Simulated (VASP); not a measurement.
# Ga (Im-3m) in VASP: notebook

Ga is run at these levels: PBE; tasks: single point.

All numbers are computed with VASP 6.6.1; they aren't measurements. Logs are shortened: lines on timing, memory, paths and dates and some standing lists are left out, and cuts for length are marked.

### Step 1. The cell of the first run

It takes space group Im-3m (No. 229, cubic). The conventional cell has a = 3.376 Å, b = 3.376 Å, c = 3.376 Å, α = 90.00°, β = 90.00°, γ = 90.00°. Ga (site symmetry m-3m) has 14 Ga at 2.92 to 3.38 Å within 3.9 Å.

### Step 2. Single point, PBE

Input file INCAR:

```
SYSTEM = Ga
PREC = Accurate
ENCUT = 520
EDIFF = 1E-6
ISMEAR = -1
SIGMA = 0.03
LREAL = .FALSE.
LASPH = .TRUE.
NELM = 60
ALGO = Normal
ISIF = 2
LWAVE = .FALSE.
LCHARG = .TRUE.
GGA = PE
LELF = .TRUE.
LVHAR = .TRUE.
NBANDS = 12
```

Input file KPOINTS:

```
regular mesh
0
G
  5 5 5
  0 0 0
```

Input file POSCAR:

```
Ga
1.0
   -1.6879774911      1.6879774911      1.6879774911
    1.6879774911     -1.6879774911      1.6879774911
    1.6879774911      1.6879774911     -1.6879774911
Ga
1
Direct
    0.0000000000      0.0000000000      0.0000000000
```

Potentials or basis: VASP PAW PBE potentials, release 64 (Ga_d).

On the command line:

```bash
$ cat potpaw_PBE.64/Ga_d/POTCAR > POTCAR
$ mpirun -np 1 vasp_std > vasp.out
```

OUTCAR:

```text
SYSTEM = Ga
   PREC = Accurate
   ENCUT = 520
   EDIFF = 1E-6
   ISMEAR = -1
   LREAL = .FALSE.
   LASPH = .TRUE.
   NELM = 60
   ISIF = 2
   GGA = PE

 ion  position               nearest neighbor table
   1  0.000  0.000  0.000-

  LATTYP: Found a body centered cubic cell.
 ALAT       =     3.3759549822

  Lattice vectors:

 A1 = (  -1.6879774911,   1.6879774911,   1.6879774911)
 A2 = (   1.6879774911,  -1.6879774911,   1.6879774911)
 A3 = (   1.6879774911,   1.6879774911,  -1.6879774911)

Analysis of symmetry for initial positions (statically):
=====================================================================
 Subroutine PRICEL returns:
 Original cell was already a primitive cell.

 Routine SETGRP: Setting up the symmetry group for a
 body centered cubic supercell.

 Subroutine GETGRP returns: Found 48 space group operations
 (whereof 48 operations were pure point group operations)
 out of a pool of 48 trial point group operations.

The static configuration has the point symmetry O_h .

Analysis of symmetry for dynamics (positions and initial velocities):
=====================================================================
 Subroutine PRICEL returns:
 Original cell was already a primitive cell.

 Routine SETGRP: Setting up the symmetry group for a
 body centered cubic supercell.

 Subroutine GETGRP returns: Found 48 space group operations
 (whereof 48 operations were pure point group operations)
 out of a pool of 48 trial point group operations.

The dynamic configuration has the point symmetry O_h .

 Subroutine INISYM returns: Found 48 space group operations
 (whereof 48 operations are pure point group operations),
 and found     1 'primitive' translations

----------------------------------------------------------------------------------------

                                     Primitive cell

  volume of cell :      19.2380

  direct lattice vectors                    reciprocal lattice vectors
    -1.687977491  1.687977491  1.687977491     0.000000000  0.296212481  0.296212481
     1.687977491 -1.687977491  1.687977491     0.296212481  0.000000000  0.296212481
     1.687977491  1.687977491 -1.687977491     0.296212481  0.296212481  0.000000000

  length of vectors
     2.923662777  2.923662777  2.923662777     0.418907708  0.418907708  0.418907708

  position of ions in fractional coordinates (direct lattice)
     0.000000000  0.000000000  0.000000000

  ion indices of the primitive-cell ions
   primitive index   ion index
                 1           1

----------------------------------------------------------------------------------------

 KPOINTS: regular mesh

Automatic generation of k-mesh.
 Grid dimensions read from file:
 generate k-points for:    5    5    5

 Generating k-lattice:

  Cartesian coordinates                     Fractional coordinates (reciprocal lattice)
     0.000000000  0.059242496  0.059242496     0.200000000  0.000000000  0.000000000
     0.059242496  0.000000000  0.059242496     0.000000000  0.200000000  0.000000000
     0.059242496  0.059242496  0.000000000     0.000000000  0.000000000  0.200000000

  Length of vectors
     0.083781542  0.083781542  0.083781542

  Shift w.r.t. Gamma in fractional coordinates (k-lattice)
     0.000000000  0.000000000  0.000000000

 Subroutine IBZKPT returns following result:
 ===========================================

 Found     10 irreducible k-points:

 Following reciprocal coordinates:
            Coordinates               Weight
  0.000000  0.000000  0.000000      1.000000
  0.200000  0.000000  0.000000     12.000000
  0.400000  0.000000  0.000000     12.000000
  0.200000  0.200000  0.000000     24.000000
  0.400000  0.200000  0.000000     24.000000
  0.200000  0.200000  0.200000      8.000000
 -0.200000  0.200000  0.200000      6.000000
 -0.400000  0.400000  0.200000     24.000000
 -0.400000 -0.400000  0.200000      8.000000
 -0.400000  0.400000  0.400000      6.000000
   k-points           NKPTS =     10   k-points in BZ     NKDIM =     10   number of bands    NBANDS=     12
   number of dos      NEDOS =    301   number of ions     NIONS =      1
   total plane-waves  NPLWV =  13824
   dimension x,y,z NGX =    24 NGY =   24 NGZ =   24
   dimension x,y,z NGXF=    48 NGYF=   48 NGZF=   48
   ions per type =               1
   NGX,Y,Z   is equivalent  to a cutoff of  13.65, 13.65, 13.65 a.u.
   NGXF,Y,Z  is equivalent  to a cutoff of  27.29, 27.29, 27.29 a.u.
 SYSTEM =  Ga
   PREC   = accura    normal or accurate (medium, high low for compatibility)
   ISTART =      0    job   : 0-new  1-cont  2-samecut
   ICHARG =      2    charge: 1-file 2-atom 10-const
   ISPIN  =      1    spin polarized calculation?
   LNONCOLLINEAR =      F non collinear calculations
   LSORBIT =      F    spin-orbit coupling
   LASPH  =      T    aspherical Exc in radial PAW
   ENCUT  =  520.0 eV  38.22 Ry    6.18 a.u.   5.44  5.44  5.44*2*pi/ulx,y,z
   NELM   =     60;   NELMIN=  2; NELMDL= -5     # of ELM steps
   EDIFF  = 0.1E-05   stopping-criterion for ELM
   LREAL  =      F    real-space projection
   EDIFFG = 0.1E-04   stopping-criterion for IOM
   NSW    =      0    number of steps for IOM
   IBRION =     -1    ionic relax: 0-MD 1-quasi-New 2-CG
   NFREE  =      0    steps in history (QN), initial steepest desc. (CG)
   ISIF   =      2    stress and relaxation
   ISYM   =      2    0-nonsym 1-usesym 2-fastsym
   POTIM  = 0.5000    time-step for ionic-motion
   TEBEG  =    0.0;   TEEND  =   0.0 temperature during run
   PSTRESS=    0.0 pullay stress
   NELECT =      13.0000    total number of electrons
   NUPDOWN=      -1.0000    fix difference up-down
   EMIN   =  10.00;   EMAX   =-10.00  energy-range for DOS
   EFERMI =   0.00;   METHOD = LEGACY
   ISMEAR =    -1;   SIGMA  =   0.03  broadening in eV -4-tet -1-fermi 0-gaus
   EFERMI_NEDOS =   21; number of points for ismear=-14 and -15
   IALGO  =     38    algorithm
   IMIX   =      4    mixing-type and parameters
     AMIX     =   0.40;   BMIX     =  1.00
     AMIX_MAG =   1.60;   BMIX_MAG =  1.00
  volume/ion in A,a.u.               =      19.24       129.82
  Fermi-wavevector in a.u.,A,eV,Ry     =   1.436600  2.714781 28.079983  2.063821
  Thomas-Fermi vector in A             =   2.555771
   LORBIT       =      0    0 simple, 1 ext, 2 COOP (PROOUT), +10 PAW based schemes
   GGA     = PE    functional components
   LHFCALC =     F    Hartree Fock is set to
   AEXX    =    0.0000 exact exchange contribution
   IVDW    =     0    specifies the selected vdW correction
   LEPSILON=     F    determine dielectric tensor
   LRPA    =     F    only Hartree local field effects (RPA)
 non-spin polarized calculation
  energy-cutoff  :      520.00
  volume of cell :       19.24
 maximum number of plane-waves:       531
 NGX is ok and might be reduce to    24
   NGX = 11   NGY = 11   NGZ = 11

 number of electron      12.9999990 magnetization

 Free energy of the ion-electron system (eV)
  ---------------------------------------------------
  ext. energy  EPLUGINS =         0.00000000
  ---------------------------------------------------
  free energy    TOTEN  =        -2.85090436 eV

  energy without entropy =       -2.84263648  energy(sigma->0) =       -2.84677042

 E-fermi :   5.3237     XC(G=0): -10.9327

 val. band max:        4.7975415253   @ k =  -0.4000  -0.4000   0.2000
 cond. band min:       5.3321374880   @ k =  -0.4000   0.4000   0.2000
 fundamental gap:      0.5345959627
 Fermi energy:         5.3237337388

 k-point     1 :       0.0000    0.0000    0.0000
  band No.  band energies     occupation
      1      -9.5673      2.00000
      2      -9.5673      2.00000
      3      -9.5673      2.00000
      4      -9.3887      2.00000
      5      -9.3887      2.00000
      6      -5.5200      2.00000
      7      17.7047      0.00000
      8      17.7047      0.00000
      9      17.7047      0.00000
     10      22.3492      0.00000
     11      22.3492      0.00000
     12      22.3492      0.00000

 k-point     2 :       0.2000    0.0000    0.0000
  band No.  band energies     occupation
      1      -9.5948      2.00000
      2      -9.5584      2.00000
      3      -9.4699      2.00000
      4      -9.4105      2.00000
      5      -9.3887      2.00000
      6      -4.4399      2.00000
      7      11.5741      0.00000
      8      14.8826      0.00000
      9      16.2690      0.00000
     10      18.7866      0.00000
     11      18.8046      0.00000
     12      22.3314      0.00000

 k-point     3 :       0.4000    0.0000    0.0000
  band No.  band energies     occupation
      1      -9.6393      2.00000
      2      -9.6061      2.00000
      3      -9.4031      2.00000
      4      -9.3879      2.00000
      5      -9.3066      2.00000
      6      -1.1755      2.00000
      7       4.3114      2.00000
      8      12.5885      0.00000
      9      14.5485      0.00000
     10      16.9439      0.00000
     11      17.1668      0.00000
     12      25.1483      0.00000
[... 76 lines left out ...]
 k-point     9 :      -0.4000   -0.4000    0.2000
  band No.  band energies     occupation
      1      -9.5593      2.00000
      2      -9.5593      2.00000
      3      -9.5005      2.00000
      4      -9.3333      2.00000
      5      -9.3333      2.00000
      6       3.1854      2.00000
      7       4.7975      2.00000
      8       4.7975      2.00000
      9      13.4570      0.00000
     10      16.3085      0.00000
     11      16.3085      0.00000
     12      21.3477      0.00000

 k-point    10 :      -0.4000    0.4000    0.4000
  band No.  band energies     occupation
      1      -9.6318      2.00000
      2      -9.6093      2.00000
      3      -9.3433      2.00000
      4      -9.3433      2.00000
      5      -9.3295      2.00000
      6       2.9813      2.00000
      7       7.5778      0.00000
      8       7.5778      0.00000
      9       8.4032      0.00000
     10      11.5847      0.00000
     11      14.8051      0.00000
     12      29.6005      0.00000

------------------------ aborting loop because EDIFF is reached ----------------------------------------

  FORCE on cell =-STRESS in cart. coord.  units (eV):
  Direction    XX          YY          ZZ          XY          YZ          ZX
  --------------------------------------------------------------------------------------
  -------------------------------------------------------------------------------------
  Total       -0.1859052     -0.1859052     -0.1859052     -0.0000000     -0.0000000     -0.0000000
  in kB      -15.4825379    -15.4825379    -15.4825379     -0.0000000     -0.0000000     -0.0000000
  external PRESSURE =     -15.4825379 kB  Pullay stress =       0.0000000 kB

 VOLUME and BASIS-vectors are now :
 -----------------------------------------------------------------------------
  energy-cutoff  :      520.00
  volume of cell :       19.24
      direct lattice vectors                 reciprocal lattice vectors
    -1.687977491  1.687977491  1.687977491     0.000000000  0.296212481  0.296212481
     1.687977491 -1.687977491  1.687977491     0.296212481  0.000000000  0.296212481
     1.687977491  1.687977491 -1.687977491     0.296212481  0.296212481  0.000000000

 POSITION                                       TOTAL-FORCE (eV/Angst)
 -----------------------------------------------------------------------------------
      0.00000      0.00000      0.00000         0.000000     -0.000000     -0.000000
 -----------------------------------------------------------------------------------
    total drift:                               -0.000000      0.000000      0.000000

  FREE ENERGIE OF THE ION-ELECTRON SYSTEM (eV)
  ---------------------------------------------------
  free  energy   TOTEN  =        -2.8509043597 eV

  energy  without entropy=       -2.8426364827  energy(sigma->0) =       -2.84677042
```

Run time: 2.6 s. Hardware: 1 thread of AMD EPYC 9R45 (Zen 5), shared host; peak memory 0.1 GiB.

Results:

| Item | Value |
| --- | --- |
| Free energy | -2.8509 eV |
| Pressure | -1.5 GPa |

Levels at points of the mesh, in eV from the Fermi level:
```
           k point  band 2  band 3  band 4  band 5  band 6  band 7  band 8  band 9  band 10  band 11
(0.00, 0.00, 0.00)  -14.89  -14.89  -14.71  -14.71  -10.84   12.38   12.38   12.38    17.03    17.03
```

Caveat: the k points lie up to 0.53 Å⁻¹ apart.

### Step 3. Single point, PBE

Input file INCAR:

```
PREC = Accurate ; ENCUT = 520
EDIFF = 1E-6 ; ISMEAR = -1
SIGMA = 0.03 ; LREAL = F
LASPH = T ; NELM = 80
ALGO = Normal ; ISIF = 2
LWAVE = F ; LCHARG = T
GGA = PE ; LELF = T
LVHAR = T ; NBANDS = 12
```

Input file KPOINTS:

```
Automatic mesh
0
Gamma
  17 17 17
```

POSCAR is that of step 2.

Potentials or basis: VASP PAW PBE potentials, release 64 (Ga_d).

On the command line:

```bash
$ cat potpaw_PBE.64/Ga_d/POTCAR > POTCAR
$ mpirun -np 1 vasp_std > vasp.out
```

Run time: 19 s. Hardware: 1 thread of AMD EPYC 9R45 (Zen 5), shared host; peak memory 0.13 GiB.

Results (log left out):

```
Free energy : -2.8722 eV
Pressure    : 0.1 GPa
```

Levels at points of the mesh, in eV from the Fermi level:
| k point | band 2 | band 3 | band 4 | band 5 | band 6 | band 7 | band 8 | band 9 | band 10 | band 11 |
| --- | --- | --- | --- | --- | --- | --- | --- | --- | --- | --- |
| (0.00, 0.00, 0.00) | -14.96 | -14.96 | -14.79 | -14.79 | -10.94 | 12.28 | 12.28 | 12.28 | 16.93 | 16.93 |
